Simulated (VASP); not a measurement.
# CsCl (R-3m) in VASP: single point with PBEsol

Aim: the single point of CsCl with PBEsol.

All numbers are computed with VASP 6.6.1; they aren't measurements. Logs are shortened: lines on timing, memory, paths and dates and some standing lists are left out, and cuts for length are marked.

**1. The cell of the first run**

Symmetry: R-3m, No. 166, trigonal system. The conventional cell has a = 5.772 Å, b = 5.772 Å, c = 7.284 Å, α = 90.00°, β = 90.00°, γ = 120.00°. Cs (site symmetry -3m) has 8 Cl at 3.55 to 3.64 Å and 6 Cs at 4.12 Å within 4.7 Å. Cl (site symmetry -3m) has 8 Cs at 3.55 to 3.64 Å and 6 Cl at 4.12 Å within 4.7 Å.

**2. Single point, PBEsol (equal xy, yz and zx shear strains of +2 %)**

Contents of INCAR:

```
SYSTEM = CsCl
ALGO     = Normal         ! electronic algorithm
EDIFF    = 1E-6           ! SCF threshold, eV
ENCUT    = 500            ! plane-wave cutoff, eV
GGA      = PS             ! functional
GGA_COMPAT= .FALSE.      
ISIF     = 2              ! what is computed and relaxed
ISMEAR   = -1             ! smearing method
LASPH    = .TRUE.         ! aspherical terms in the spheres
LCHARG   = .TRUE.         ! write CHGCAR
LELF     = .TRUE.         ! ELF
LREAL    = .FALSE.        ! projectors in reciprocal space
LVHAR    = .TRUE.       
LWAVE    = .FALSE.        ! write WAVECAR
NBANDS   = 15             ! bands
NELM     = 120            ! most SCF steps
PREC     = Accurate       ! precision mode
SIGMA    = 0.03           ! smearing width, eV
```

Contents of KPOINTS:

```
k-points
0
G
  6 6 6
  0 0 0
```

Contents of POSCAR:

```
CsCl
1.0
    4.1230000000      0.0412300000      0.0412300000
    0.0412300000      4.1230000000      0.0412300000
    0.0412300000      0.0412300000      4.1230000000
Cs Cl
1 1
Direct
    0.0000000000      0.0000000000      0.0000000000
    0.5000000000      0.5000000000      0.5000000000
```

Potentials or basis: VASP PAW PBE potentials, release 64 (Cs_sv, Cl).

On the command line:

```
$ cat potpaw_PBE.64/Cs_sv/POTCAR potpaw_PBE.64/Cl/POTCAR > POTCAR
$ mpirun -np 1 vasp_std > vasp.out
```

OUTCAR:

```text
SYSTEM = CsCl
   EDIFF = 1E-6
   ENCUT = 500
   GGA = PS
   ISIF = 2
   ISMEAR = -1
   LASPH = .TRUE.
   LREAL = .FALSE.
   NELM = 120
   PREC = Accurate

 ion  position               nearest neighbor table
   1  0.000  0.000  0.000-
   2  0.500  0.500  0.500-

  LATTYP: Found a trigonal (rhomboedric) cell.
 ALAT       =     4.1234122794
 COS(alpha) =     0.0200959808

  Lattice vectors:

 A1 = (   4.1230000000,   0.0412300000,   0.0412300000)
 A2 = (   0.0412300000,   4.1230000000,   0.0412300000)
 A3 = (   0.0412300000,   0.0412300000,   4.1230000000)

Analysis of symmetry for initial positions (statically):
=====================================================================
 Subroutine PRICEL returns:
 Original cell was already a primitive cell.

 Routine SETGRP: Setting up the symmetry group for a
 trigonal (rhombohedral) supercell.

 Subroutine GETGRP returns: Found 12 space group operations
 (whereof 12 operations were pure point group operations)
 out of a pool of 12 trial point group operations.

The static configuration has the point symmetry D_3d.

Analysis of symmetry for dynamics (positions and initial velocities):
=====================================================================
 Subroutine PRICEL returns:
 Original cell was already a primitive cell.

 Routine SETGRP: Setting up the symmetry group for a
 trigonal (rhombohedral) supercell.

 Subroutine GETGRP returns: Found 12 space group operations
 (whereof 12 operations were pure point group operations)
 out of a pool of 12 trial point group operations.

The dynamic configuration has the point symmetry D_3d.

 Subroutine INISYM returns: Found 12 space group operations
 (whereof 12 operations are pure point group operations),
 and found     1 'primitive' translations

----------------------------------------------------------------------------------------

                                     Primitive cell

  volume of cell :      70.0665

  direct lattice vectors                    reciprocal lattice vectors
     4.123000000  0.041230000  0.041230000     0.242589876 -0.002401880 -0.002401880
     0.041230000  4.123000000  0.041230000    -0.002401880  0.242589876 -0.002401880
     0.041230000  0.041230000  4.123000000    -0.002401880 -0.002401880  0.242589876

  length of vectors
     4.123412279  4.123412279  4.123412279     0.242613656  0.242613656  0.242613656

  position of ions in fractional coordinates (direct lattice)
     0.000000000  0.000000000  0.000000000
     0.500000000  0.500000000  0.500000000

  ion indices of the primitive-cell ions
   primitive index   ion index
                 1           1
                 2           2

----------------------------------------------------------------------------------------

 KPOINTS: k-points

Automatic generation of k-mesh.
 Grid dimensions read from file:
 generate k-points for:    6    6    6

 Generating k-lattice:

  Cartesian coordinates                     Fractional coordinates (reciprocal lattice)
     0.040431646 -0.000400313 -0.000400313     0.166666667  0.000000000  0.000000000
    -0.000400313  0.040431646 -0.000400313     0.000000000  0.166666667  0.000000000
    -0.000400313 -0.000400313  0.040431646     0.000000000  0.000000000  0.166666667

  Length of vectors
     0.040435609  0.040435609  0.040435609

  Shift w.r.t. Gamma in fractional coordinates (k-lattice)
     0.000000000  0.000000000  0.000000000

 Subroutine IBZKPT returns following result:
 ===========================================

 Found     32 irreducible k-points:

 Following reciprocal coordinates:
            Coordinates               Weight
  0.000000  0.000000  0.000000      1.000000
  0.166667  0.000000  0.000000      6.000000
  0.333333  0.000000  0.000000      6.000000
  0.500000 -0.000000  0.000000      3.000000
  0.166667  0.166667  0.000000      6.000000
  0.333333  0.166667  0.000000     12.000000
[... 16 lines left out ...]
  0.500000  0.500000  0.166667      6.000000
 -0.333333  0.500000  0.166667     12.000000
 [... further k-points ...]
   k-points           NKPTS =     32   k-points in BZ     NKDIM =     32   number of bands    NBANDS=     15
   number of dos      NEDOS =    301   number of ions     NIONS =      2
   total plane-waves  NPLWV =  27000
   dimension x,y,z NGX =    30 NGY =   30 NGZ =   30
   dimension x,y,z NGXF=    60 NGYF=   60 NGZF=   60
   ions per type =               1   1
   NGX,Y,Z   is equivalent  to a cutoff of  12.10, 12.10, 12.10 a.u.
   NGXF,Y,Z  is equivalent  to a cutoff of  24.19, 24.19, 24.19 a.u.
 SYSTEM =  CsCl
   PREC   = accura    normal or accurate (medium, high low for compatibility)
   ISTART =      0    job   : 0-new  1-cont  2-samecut
   ICHARG =      2    charge: 1-file 2-atom 10-const
   ISPIN  =      1    spin polarized calculation?
   LNONCOLLINEAR =      F non collinear calculations
   LSORBIT =      F    spin-orbit coupling
   LASPH  =      T    aspherical Exc in radial PAW
   ENCUT  =  500.0 eV  36.75 Ry    6.06 a.u.   7.52  7.52  7.52*2*pi/ulx,y,z
   NELM   =    120;   NELMIN=  2; NELMDL= -5     # of ELM steps
   EDIFF  = 0.1E-05   stopping-criterion for ELM
   LREAL  =      F    real-space projection
   EDIFFG = 0.1E-04   stopping-criterion for IOM
   NSW    =      0    number of steps for IOM
   IBRION =     -1    ionic relax: 0-MD 1-quasi-New 2-CG
   NFREE  =      0    steps in history (QN), initial steepest desc. (CG)
   ISIF   =      2    stress and relaxation
   ISYM   =      2    0-nonsym 1-usesym 2-fastsym
   POTIM  = 0.5000    time-step for ionic-motion
   TEBEG  =    0.0;   TEEND  =   0.0 temperature during run
   PSTRESS=    0.0 pullay stress
   NELECT =      16.0000    total number of electrons
   NUPDOWN=      -1.0000    fix difference up-down
   EMIN   =  10.00;   EMAX   =-10.00  energy-range for DOS
   EFERMI =   0.00;   METHOD = LEGACY
   ISMEAR =    -1;   SIGMA  =   0.03  broadening in eV -4-tet -1-fermi 0-gaus
   EFERMI_NEDOS =   21; number of points for ismear=-14 and -15
   IALGO  =     38    algorithm
   IMIX   =      4    mixing-type and parameters
     AMIX     =   0.40;   BMIX     =  1.00
     AMIX_MAG =   1.60;   BMIX_MAG =  1.00
  volume/ion in A,a.u.               =      35.03       236.42
  Fermi-wavevector in a.u.,A,eV,Ry     =   1.000640  1.890936 13.623254  1.001281
  Thomas-Fermi vector in A             =   2.133010
   LORBIT       =      0    0 simple, 1 ext, 2 COOP (PROOUT), +10 PAW based schemes
   GGA     = PS    functional components
   LHFCALC =     F    Hartree Fock is set to
   AEXX    =    0.0000 exact exchange contribution
   IVDW    =     0    specifies the selected vdW correction
   LEPSILON=     F    determine dielectric tensor
   LRPA    =     F    only Hartree local field effects (RPA)
 non-spin polarized calculation
  energy-cutoff  :      500.00
  volume of cell :       70.07
 maximum number of plane-waves:      1812
   NGX = 15   NGY = 15   NGZ = 15

 number of electron      16.0000003 magnetization

 Free energy of the ion-electron system (eV)
  ---------------------------------------------------
  ext. energy  EPLUGINS =         0.00000000
  ---------------------------------------------------
  free energy    TOTEN  =        -6.83892494 eV

  energy without entropy =       -6.83892494  energy(sigma->0) =       -6.83892494

 E-fermi :   0.2853     XC(G=0):  -8.4743

 val. band max:       -0.4039700850   @ k =   0.0000   0.0000   0.0000
 cond. band min:       4.6371193408   @ k =   0.0000   0.0000   0.0000
 fundamental gap:      5.0410894258
 Fermi energy:         0.2852759520

 k-point     1 :       0.0000    0.0000    0.0000
  band No.  band energies     occupation
      1     -19.7785      2.00000
      2     -12.5657      2.00000
      3      -6.2592      2.00000
      4      -6.2592      2.00000
      5      -6.2279      2.00000
      6      -0.4232      2.00000
      7      -0.4040      2.00000
      8      -0.4040      2.00000
      9       4.6371      0.00000
     10       4.8567      0.00000
     11       4.8567      0.00000
     12       9.5107      0.00000
     13       9.5107      0.00000
     14       9.7226      0.00000
     15      12.7502      0.00000

 k-point     2 :       0.1667    0.0000    0.0000
  band No.  band energies     occupation
      1     -19.7580      2.00000
      2     -12.5761      2.00000
      3      -6.3999      2.00000
      4      -6.2221      2.00000
      5      -6.2040      2.00000
      6      -0.7742      2.00000
      7      -0.4724      2.00000
      8      -0.4672      2.00000
      9       5.0452      0.00000
     10       5.2627      0.00000
     11       5.5284      0.00000
     12       9.3317      0.00000
     13       9.3700      0.00000
     14       9.7527      0.00000
     15      11.2516      0.00000

 k-point     3 :       0.3333    0.0000    0.0000
  band No.  band energies     occupation
      1     -19.7162      2.00000
      2     -12.6001      2.00000
      3      -6.6678      2.00000
      4      -6.1453      2.00000
      5      -6.1335      2.00000
      6      -1.3679      2.00000
      7      -0.6141      2.00000
      8      -0.5733      2.00000
      9       5.5381      0.00000
     10       6.4252      0.00000
     11       7.2069      0.00000
     12       9.0464      0.00000
     13       9.1347      0.00000
     14       9.5128      0.00000
     15      10.1488      0.00000

 k-point     4 :       0.5000   -0.0000    0.0000
  band No.  band energies     occupation
      1     -19.6949      2.00000
      2     -12.6138      2.00000
      3      -6.7874      2.00000
      4      -6.1054      2.00000
      5      -6.0967      2.00000
      6      -1.6232      2.00000
      7      -0.6875      2.00000
      8      -0.6288      2.00000
      9       5.9069      0.00000
     10       7.0686      0.00000
     11       8.2801      0.00000
     12       8.6875      0.00000
     13       8.9614      0.00000
     14       9.1352      0.00000
     15      10.4264      0.00000
[... 307 lines left out ...]
 k-point    22 :      -0.1667    0.3333    0.1667
  band No.  band energies     occupation
      1     -19.6797      2.00000
      2     -12.5561      2.00000
      3      -6.7415      2.00000
      4      -6.3521      2.00000
      5      -6.3316      2.00000
      6      -1.1310      2.00000
      7      -0.8008      2.00000
      8      -0.6069      2.00000
      9       6.3800      0.00000
     10       6.6473      0.00000
     11       7.2873      0.00000
     12       8.0636      0.00000
     13       8.5716      0.00000
     14       8.7292      0.00000
     15      11.4747      0.00000

 k-point    23 :       0.5000    0.5000    0.1667
  band No.  band energies     occupation
      1     -19.6076      2.00000
      2     -12.4571      2.00000
      3      -6.9934      2.00000
      4      -6.9710      2.00000
      5      -6.2245      2.00000
      6      -1.0334      2.00000
      7      -1.0100      2.00000
      8      -0.7853      2.00000
      9       6.0678      0.00000
     10       6.2018      0.00000
     11       7.5378      0.00000
     12       7.5980      0.00000
     13      10.9566      0.00000
     14      11.1201      0.00000
     15      11.9092      0.00000

 k-point    24 :      -0.3333    0.5000    0.1667
  band No.  band energies     occupation
      1     -19.6251      2.00000
      2     -12.4879      2.00000
      3      -6.9551      2.00000
      4      -6.7862      2.00000
      5      -6.2620      2.00000
      6      -1.0695      2.00000
      7      -1.0311      2.00000
      8      -0.6440      2.00000
      9       6.3002      0.00000
     10       6.3727      0.00000
     11       7.6570      0.00000
     12       7.7976      0.00000
     13       9.0957      0.00000
     14      10.4667      0.00000
     15      12.1561      0.00000

 [... further k-points ...]

------------------------ aborting loop because EDIFF is reached ----------------------------------------

  FORCE on cell =-STRESS in cart. coord.  units (eV):
  Direction    XX          YY          ZZ          XY          YZ          ZX
  --------------------------------------------------------------------------------------
  -------------------------------------------------------------------------------------
  Total       -0.2660503     -0.2660503     -0.2660503     -0.0498453     -0.0498453     -0.0498453
  in kB       -6.0836431     -6.0836431     -6.0836431     -1.1397879     -1.1397879     -1.1397879
  external PRESSURE =      -6.0836431 kB  Pullay stress =       0.0000000 kB

 VOLUME and BASIS-vectors are now :
 -----------------------------------------------------------------------------
  energy-cutoff  :      500.00
  volume of cell :       70.07
      direct lattice vectors                 reciprocal lattice vectors
     4.123000000  0.041230000  0.041230000     0.242589876 -0.002401880 -0.002401880
     0.041230000  4.123000000  0.041230000    -0.002401880  0.242589876 -0.002401880
     0.041230000  0.041230000  4.123000000    -0.002401880 -0.002401880  0.242589876

 POSITION                                       TOTAL-FORCE (eV/Angst)
 -----------------------------------------------------------------------------------
      0.00000      0.00000      0.00000        -0.000000     -0.000000      0.000000
      2.10273      2.10273      2.10273         0.000000      0.000000      0.000000
 -----------------------------------------------------------------------------------
    total drift:                                0.000000      0.000000     -0.000000

  FREE ENERGIE OF THE ION-ELECTRON SYSTEM (eV)
  ---------------------------------------------------
  free  energy   TOTEN  =        -6.8389249354 eV

  energy  without entropy=       -6.8389249354  energy(sigma->0) =       -6.83892494
```

Wall time 41 s (1 thread of AMD EPYC 7R13, shared host); peak memory 0.15 GiB.

Results:

| Item | Value |
| --- | --- |
| Free energy | -6.8389 eV |
| Pressure | -0.6 GPa |
| Band gap on the k mesh | 5.04 eV, direct |

Levels at points of the mesh, in eV from the valence-band top:
```csv
k point,band 6,band 7,band 8,band 9,band 10,band 11
"(0.00, 0.00, 0.00)",-0.02,0.00,0.00,5.04,5.26,5.26
"(0.50, 0.00, 0.00)",-1.22,-0.28,-0.22,6.31,7.47,8.68
"(0.50, 0.50, 0.00)",-0.46,-0.42,-0.06,5.78,5.89,7.89
"(0.50, 0.50, 0.50)",-1.14,-1.14,-1.14,8.23,8.50,8.50
```

Caveat: the cell differs from its parent crystal (equal xy, yz and zx shear strains of +2 %); the PAW data sets were made with another functional, which shifts forces and pressure a little; spin-orbit coupling is left out, which moves the levels of the heavy elements.
